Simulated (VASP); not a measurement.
# Mg6F (Pm-3m) in VASP: relaxation of cell and atoms with PBE

Aim: the relaxation of cell and atoms of Mg6F with PBE.

Everything below comes from runs of VASP 6.6.1. Logs are shortened: lines on timing, memory, paths and dates and some standing lists are left out, and cuts for length are marked.

### Step 1. The cell of the first run

Symmetry: Pm-3m, No. 221, cubic system. Conventional cell: a = 4.802 Å, b = 4.802 Å, c = 4.802 Å, α = 90.00°, β = 90.00°, γ = 90.00°. Within 2.6 Å of Mg (site symmetry 4mm) lie 5 Mg at 1.99 Å. Within 4.6 Å of F (site symmetry m-3m) lie 24 Mg at 3.54 Å.

The cell was generated, and may not be a known phase.

### Step 2. Relaxation of cell and atoms, PBE

INCAR reads:

```
  PREC = Accurate
  ENCUT = 840
  EDIFF = 1E-7
  ISMEAR = 0
  SIGMA = 0.1
  LREAL = F
  LASPH = T
  NELM = 120
  ALGO = Normal
  ISIF = 3
  LWAVE = F
  LCHARG = F
  GGA = PE
  IBRION = 2
  NSW = 90
  EDIFFG = -0.04
  GGA_COMPAT = F
  NELMIN = 4
```

KPOINTS reads:

```
Automatic mesh
0
Gamma
  4 4 4
```

POSCAR reads:

```
Mg6F
1.0
    4.8015071000      0.0000000000      0.0000000000
    0.0000000000      4.8015071000      0.0000000000
    0.0000000000      0.0000000000      4.8015071000
Mg F
6 1
Direct
    0.5000000000      0.5000000000      0.2070000000
    0.5000000000      0.5000000000      0.7930000000
    0.2070000000      0.5000000000      0.5000000000
    0.7930000000      0.5000000000      0.5000000000
    0.5000000000      0.2070000000      0.5000000000
    0.5000000000      0.7930000000      0.5000000000
    0.0000000000      0.0000000000      0.0000000000
```

Potentials or basis: VASP PAW PBE potentials, release 64 (Mg_sv, F).

On the command line:

```
$ cat potpaw_PBE.64/Mg_sv/POTCAR potpaw_PBE.64/F/POTCAR > POTCAR
$ mpirun -np 1 vasp_std > vasp.out
```

OUTCAR:

```text
PREC = Accurate
   ENCUT = 840
   EDIFF = 1E-7
   ISMEAR = 0
   LREAL = F
   LASPH = T
   NELM = 120
   ISIF = 3
   GGA = PE
   IBRION = 2
   NSW = 90
   EDIFFG = -0.04
   NELMIN = 4

 ion  position               nearest neighbor table
   1  0.500  0.500  0.207-   2 1.99   3 1.99   4 1.99   5 1.99   6 1.99
   2  0.500  0.500  0.793-   1 1.99   3 1.99   4 1.99   5 1.99   6 1.99
   3  0.207  0.500  0.500-   4 1.99   2 1.99   1 1.99   5 1.99   6 1.99
   4  0.793  0.500  0.500-   3 1.99   2 1.99   1 1.99   5 1.99   6 1.99
   5  0.500  0.207  0.500-   6 1.99   2 1.99   3 1.99   4 1.99   1 1.99
   6  0.500  0.793  0.500-   5 1.99   2 1.99   3 1.99   4 1.99   1 1.99
   7  0.000  0.000  0.000-

  LATTYP: Found a simple cubic cell.
 ALAT       =     4.8015071000

  Lattice vectors:

 A1 = (   4.8015071000,   0.0000000000,   0.0000000000)
 A2 = (   0.0000000000,   4.8015071000,   0.0000000000)
 A3 = (   0.0000000000,   0.0000000000,   4.8015071000)

Analysis of symmetry for initial positions (statically):
=====================================================================
 Subroutine PRICEL returns:
 Original cell was already a primitive cell.

 Routine SETGRP: Setting up the symmetry group for a
 simple cubic supercell.

 Subroutine GETGRP returns: Found 48 space group operations
 (whereof 48 operations were pure point group operations)
 out of a pool of 48 trial point group operations.

The static configuration has the point symmetry O_h .

Analysis of symmetry for dynamics (positions and initial velocities):
=====================================================================
 Subroutine PRICEL returns:
 Original cell was already a primitive cell.

 Routine SETGRP: Setting up the symmetry group for a
 simple cubic supercell.

 Subroutine GETGRP returns: Found 48 space group operations
 (whereof 48 operations were pure point group operations)
 out of a pool of 48 trial point group operations.

The dynamic configuration has the point symmetry O_h .

 Subroutine INISYM returns: Found 48 space group operations
 (whereof 48 operations are pure point group operations),
 and found     1 'primitive' translations

----------------------------------------------------------------------------------------

                                     Primitive cell

  volume of cell :     110.6962

[... 97 lines left out ...]
   EFERMI =   0.00;   METHOD = LEGACY
   ISMEAR =     0;   SIGMA  =   0.10  broadening in eV -4-tet -1-fermi 0-gaus
   EFERMI_NEDOS =   21; number of points for ismear=-14 and -15
   IALGO  =     38    algorithm
   IMIX   =      4    mixing-type and parameters
     AMIX     =   0.40;   BMIX     =  1.00
     AMIX_MAG =   1.60;   BMIX_MAG =  1.00
  volume/ion in A,a.u.               =      15.81       106.72
  Fermi-wavevector in a.u.,A,eV,Ry     =   1.384806  2.616903 26.091715  1.917687
  Thomas-Fermi vector in A             =   2.509275
   LORBIT       =      0    0 simple, 1 ext, 2 COOP (PROOUT), +10 PAW based schemes
   GGA     = PE    functional components
   LHFCALC =     F    Hartree Fock is set to
   AEXX    =    0.0000 exact exchange contribution
   IVDW    =     0    specifies the selected vdW correction
   LEPSILON=     F    determine dielectric tensor
   LRPA    =     F    only Hartree local field effects (RPA)
 conjugate gradient relaxation of ions
 non-spin polarized calculation
 Gauss-broadening in eV      SIGMA  =   0.10
  energy-cutoff  :      840.00
  volume of cell :      110.70
 maximum number of plane-waves:      6152
 NGX is ok and might be reduce to    48

--------------------------------------- Ionic step        1  -------------------------------------------

 number of electron      66.9999962 magnetization

 Free energy of the ion-electron system (eV)
  ---------------------------------------------------
  ext. energy  EPLUGINS =         0.00000000
  ---------------------------------------------------
  free energy    TOTEN  =        24.36254330 eV

  energy without entropy =       24.38484941  energy(sigma->0) =       24.37369636

------------------------ aborting loop because EDIFF is reached ----------------------------------------

  FORCE on cell =-STRESS in cart. coord.  units (eV):
  Direction    XX          YY          ZZ          XY          YZ          ZX
  --------------------------------------------------------------------------------------
  -------------------------------------------------------------------------------------
  Total       65.9864262     65.9864262     65.9864262     -0.0000000     -0.0000000      0.0000000
  in kB      955.0639750    955.0639750    955.0639750     -0.0000000     -0.0000000      0.0000000
  external PRESSURE =     955.0639750 kB  Pullay stress =       0.0000000 kB
[... 104 lines left out ...]
  FREE ENERGIE OF THE ION-ELECTRON SYSTEM (eV)
  ---------------------------------------------------
  free  energy   TOTEN  =        17.5514774523 eV

  energy  without entropy=       17.5737332561  energy(sigma->0) =       17.56260535

 E-fermi :   0.8226     XC(G=0):  -8.0455

 val. band max:        0.7845615441   @ k =   0.5000   0.2500   0.2500
 cond. band min:       0.8503430790   @ k =   0.5000   0.5000   0.2500
 fundamental gap:      0.0657815350
 Fermi energy:         0.8226140160

 k-point     1 :       0.0000    0.0000    0.0000
  band No.  band energies     occupation
      1     -78.1697      2.00000
      2     -78.1615      2.00000
      3     -78.1615      2.00000
      4     -77.0620      2.00000
      5     -77.0620      2.00000
      6     -77.0620      2.00000
[... 419 lines left out ...]
     39       4.9716      0.00000
     40       5.8224      0.00000

[... ionic steps 4 to 13 ...]

--------------------------------------- Ionic step       14  -------------------------------------------

 number of electron      66.9999864 magnetization

------------------------ aborting loop because EDIFF is reached ----------------------------------------
[... 77 lines left out ...]
--------------------------------------- Ionic step       16  -------------------------------------------

 number of electron      66.9999869 magnetization

 Free energy of the ion-electron system (eV)
  ---------------------------------------------------
  ext. energy  EPLUGINS =         0.00000000
  ---------------------------------------------------
  free energy    TOTEN  =        -4.15935022 eV

  energy without entropy =       -4.08278860  energy(sigma->0) =       -4.12106941

 E-fermi :  -0.7344     XC(G=0):  -6.2033

 val. band max:       -0.7411510480   @ k =   0.2500   0.2500   0.2500
 cond. band min:      -0.6916839660   @ k =   0.2500   0.2500   0.0000
 fundamental gap:      0.0494670820
 Fermi energy:        -0.7344497779

 k-point     1 :       0.0000    0.0000    0.0000
  band No.  band energies     occupation
      1     -77.2157      2.00000
      2     -77.2069      2.00000
      3     -77.2069      2.00000
      4     -77.1982      2.00000
      5     -77.1982      2.00000
      6     -77.1982      2.00000
[... 453 lines left out ...]
  FREE ENERGIE OF THE ION-ELECTRON SYSTEM (eV)
  ---------------------------------------------------
  free  energy   TOTEN  =        -4.1593502220 eV

  energy  without entropy=       -4.0827885973  energy(sigma->0) =       -4.12106941

 reached required accuracy - stopping structural energy minimisation
```

CONTCAR:

```text
Mg6F
   1.00000000000000
     6.4592606041517087    0.0000000000000000    0.0000000000000000
     0.0000000000000000    6.4592606041517104    0.0000000000000000
     0.0000000000000000    0.0000000000000000    6.4592606041517096
  Mg              F
     6     1
Direct
     0.5000000000000000    0.5000000000000000    0.1943614905691854
     0.5000000000000000    0.5000000000000000    0.8056385094308146
     0.1943614905691854    0.5000000000000000    0.5000000000000000
     0.8056385094308146    0.5000000000000000    0.5000000000000000
     0.5000000000000000    0.1943614905691854    0.5000000000000000
     0.5000000000000000    0.8056385094308146    0.5000000000000000
     0.0000000000000000    1.0000000000000000    0.0000000000000000

  0.00000000E+00  0.00000000E+00  0.00000000E+00
  0.00000000E+00  0.00000000E+00  0.00000000E+00
  0.00000000E+00  0.00000000E+00  0.00000000E+00
  0.00000000E+00  0.00000000E+00  0.00000000E+00
  0.00000000E+00  0.00000000E+00  0.00000000E+00
  0.00000000E+00  0.00000000E+00  0.00000000E+00
  0.00000000E+00  0.00000000E+00  0.00000000E+00
```

Run time: 25 min. Hardware: 1 thread of Intel Xeon Platinum 8488C (Sapphire Rapids), shared host; peak memory 0.36 GiB.

What came out:

```yaml
Free_energy: -4.1594 eV
Relaxed_volume: 38.50 Å³/atom
Relaxed_cell: a = 6.459 Å, b = 6.459 Å, c = 6.459 Å, α = 90.00°, β = 90.00°, γ = 90.00°
Space_group_after_relaxing_to_0.1_Å: Pm-3m (No. 221)
Pressure_after_relaxing: -0.1 GPa
Band_gap_on_the_k_mesh: zero (an odd number of electrons rules out a gap without spin polarisation)
```

Final structure:
```
Mg F
1.0
     6.45926    0.00000    0.00000
     0.00000    6.45926    0.00000
     0.00000    0.00000    6.45926
Mg F
6 1
Direct
  0.50000 0.50000 0.19436
  0.50000 0.50000 0.80564
  0.19436 0.50000 0.50000
  0.80564 0.50000 0.50000
  0.50000 0.19436 0.50000
  0.50000 0.80564 0.50000
  0.00000 0.00000 0.00000
```

Caveat: the volume moved by over 15 % at a fixed basis, so the end points are rough.

The gap in the log of VASP goes by the Fermi energy; the results here count the filled bands.